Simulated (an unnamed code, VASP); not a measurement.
**One calculation of Zn2SnO3, two programs**

```
Zn Sn O
1.0
     3.74448    0.00000    0.00000
    -1.87224    3.24281    0.00000
     0.00000    0.00000    8.55649
Zn Sn O
2 1 3
Direct
  0.33333 0.66667 0.00000
  0.66667 0.33333 0.00000
  0.00000 0.00000 0.50000
  0.00000 0.00000 0.00000
  0.00000 0.00000 0.28090
  0.00000 0.00000 0.71910
```

Alike in both runs: task relaxation of cell and atoms; functional PBE; k mesh 6 × 6 × 2; occupations gaussian, width 0.1 eV; no spin polarisation.

|  | VASP | unnamed code |
| --- | --- | --- |
| version | VASP 6.6.1 | unnamed code |
| potentials or method | VASP PAW PBE potentials, release 64 (Zn, Sn_d, O), cutoff 600 eV | scalar-relativistic, plane waves, PAW |
| valence electrons in the cell | 56 | 56 |

|  | VASP | unnamed code | unnamed code less VASP |
| --- | --- | --- | --- |
| gap on the k mesh at the Fermi level, each at its own relaxed structure (eV) | none | none | - |
| relaxed volume (Å³/atom) | 22.42 | 22.41 | -0.015 |
| relaxed cell length with the largest relative difference (Å) | 9.361 | 9.358 | -0.0030 |

A gap of «none» marks a metal or a gap that the smearing closes.

The k mesh is coarse, so the values compare programs but aren't converged. Noted on VASP's run: the volume moved by over 15 %.

Run times:

- unnamed code: 45 s of wall time on 1 thread of an Arm Neoverse V1, started by `dft run input.yaml --threads 1 --pin off --max-ram 2560MiB --backend cpu --events-out ev --progress --plain --runs-dir out`.

Each run was timed once on a host shared with other jobs, which can slow it. The unnamed code's time covers its whole relaxation, of 8 steps. The unnamed code was a development build.
